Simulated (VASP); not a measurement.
Here is a VASP 6.6.1 calculation.

Contents of INCAR:

```
SYSTEM = Si53W
PREC = Accurate
ENCUT = 520
EDIFF = 1E-6
ISMEAR = 0
SIGMA = 0.05
LREAL = Auto
LASPH = .True.
NELM = 150
ALGO = Normal
ISIF = 2
LWAVE = .False.
LCHARG = .False.
ISPIN = 2
MAGMOM = 0.83 0 0 0 0 0 0 0 0 0 0 0 0 0 0 0 0 0 0 0 0 0 0 0 0 0 0 0.2 0.2 0 0.2 0 0 0 0 0 0.2 0 0 0 0 0 0 0 0 0 0 0 0 0 0 0 0 0
LORBIT = 11
LMAXMIX = 4
GGA = PE
NBANDS = 150
NELECT = 225.0
```

File KPOINTS:

```
Automatic mesh
0
Gamma
  1 1 1
  0 0 0
```

File POSCAR:

```
Si53W
1.0
    0.0000000000      8.1406800000      8.1406800000
    8.1406800000      0.0000000000      8.1406800000
    8.1406800000      8.1406800000      0.0000000000
W Si
1 53
Direct
    0.2499797109      0.2500251903      0.2500202802
    0.2515068956      0.2515404007      0.5827667979
    0.2514695217      0.2515227087      0.9140689105
    0.2514461770      0.5830633475      0.2513176933
    0.2498971113      0.5834937649      0.5832854369
    0.2514417599      0.5829917486      0.9142064632
    0.2514887954      0.9142881330      0.2512849488
    0.2515049661      0.9142473291      0.5828702556
    0.2501253285      0.9167714322      0.9164704517
    0.5830315657      0.2514889500      0.2513151532
    0.5834468359      0.2499425132      0.5832989646
    0.5829893614      0.2514860595      0.9141769483
    0.5833641946      0.5833808230      0.2499690859
    0.5833960921      0.5834037705      0.5832573310
    0.5835343697      0.5835772098      0.9164444590
    0.5829527669      0.9143751009      0.2513042109
    0.5836106627      0.9165273243      0.5833900241
    0.5835788651      0.9165116458      0.9164609472
    0.9143096869      0.2515014834      0.2512872737
    0.9143123684      0.2515027127      0.5828142756
    0.9167630666      0.2501685734      0.9164450408
    0.9142603756      0.5830842940      0.2512976998
    0.9164889095      0.5836367594      0.5833939409
    0.9164721903      0.5836172794      0.9164623661
    0.9167614630      0.9168621246      0.2497248400
    0.9165393020      0.9165845828      0.5833922861
    0.9167439357      0.9168215523      0.9165314837
    0.1639576602      0.1639349715      0.1637262666
    0.1639169383      0.1638306784      0.5084212757
    0.1671879046      0.1672027478      0.8327131483
    0.1639096229      0.5084345916      0.1638466592
    0.1660733932      0.5005563111      0.5003283108
    0.1660615265      0.5005283065      0.8330171180
    0.1671763074      0.8330265043      0.1668982433
    0.1660960220      0.8332242963      0.5002954381
    0.1671604018      0.8329366345      0.8328611305
    0.5083680353      0.1640467812      0.1637911436
    0.5005335816      0.1661198194      0.5003175458
    0.5004868653      0.1661037725      0.8330371295
    0.5004662712      0.5004974338      0.1660320402
    0.4999697265      0.5000038071      0.5000325010
    0.5004673471      0.5004943015      0.8329943645
    0.5005093478      0.8330728096      0.1660477770
    0.5005240339      0.8331049950      0.5003103552
    0.5001718753      0.8333600619      0.8332100812
    0.8330053456      0.1672660264      0.1668814462
    0.8331771396      0.1661506466      0.5002886498
    0.8329653815      0.1672255586      0.8327784918
    0.8330621163      0.5005336319      0.1660438049
    0.8331026044      0.5005372304      0.5002970524
    0.8333327909      0.5002119566      0.8332028178
    0.8329041764      0.8330554517      0.1669633937
    0.8334183237      0.8334566188      0.4998092812
    0.8333763739      0.8334181026      0.8332415985
```

Potentials or basis: VASP PAW PBE potentials, release 64 (W_sv, Si).

Launch:

```bash
$ cat potpaw_PBE.64/W_sv/POTCAR potpaw_PBE.64/Si/POTCAR > POTCAR
$ mpirun -np 1 vasp_gam > vasp.out
```

Predict the largest force.

0.141 eV/Å.

Predict the net moment.

1.13 μB per cell.

Predict the site moments.

W +0.37; Si +0.01, -0.00, +0.00, -0.01 (each value once) μB.

Forces on the atoms (eV/Å):
```
W    0.000 -0.002  0.002
Si   0.003 -0.008 -0.055
Si  -0.004  0.011 -0.056
Si   0.021 -0.054  0.018
Si   0.008 -0.035 -0.015
Si   0.058  0.012 -0.002
Si  -0.019 -0.055 -0.018
Si   0.061 -0.011  0.000
Si   0.023 -0.020 -0.024
Si  -0.061 -0.012  0.000
Si  -0.007  0.037 -0.015
Si  -0.023  0.052  0.019
Si  -0.008 -0.039  0.013
Si   0.009  0.039  0.013
Si  -0.002  0.000 -0.013
Si  -0.004 -0.008  0.054
Si   0.001 -0.013  0.000
Si   0.012 -0.002  0.000
Si  -0.059  0.012  0.004
Si   0.021  0.052 -0.018
Si  -0.019  0.024 -0.024
Si   0.006  0.008  0.055
Si  -0.011  0.000  0.002
Si  -0.001  0.013  0.001
Si  -0.019 -0.017  0.016
Si   0.001  0.000  0.009
Si   0.020  0.022  0.017
Si   0.108  0.042  0.076
Si  -0.105 -0.044  0.080
Si   0.001  0.001  0.083
Si  -0.110  0.043 -0.076
Si  -0.016  0.031  0.030
Si  -0.016  0.032  0.020
Si   0.000  0.097  0.000
Si  -0.028  0.032  0.021
Si  -0.083 -0.003  0.003
Si   0.106 -0.041 -0.078
Si   0.018 -0.032  0.017
Si   0.015 -0.032  0.031
Si   0.025  0.028 -0.020
Si  -0.001 -0.001  0.002
Si  -0.024 -0.029 -0.020
Si   0.017  0.028 -0.028
Si  -0.014 -0.033 -0.018
Si   0.005 -0.003 -0.003
Si   0.080 -0.001 -0.001
Si   0.027 -0.030  0.021
Si   0.000 -0.098  0.000
Si   0.013  0.034 -0.018
Si  -0.016 -0.029 -0.029
Si  -0.006  0.002 -0.004
Si  -0.001  0.001 -0.078
Si  -0.003  0.001  0.003
Si   0.002  0.000  0.005
```

Caveat: the k points lie up to 0.67 Å⁻¹ apart; the cell carries a net charge on a neutralising background, which shifts energy and pressure.

Cost: the PBE single point behind this (54 atoms in its input) took 33 min on one MPI rank of Intel Xeon Platinum 8259CL (Skylake/Cascade Lake). The host was shared with other jobs.
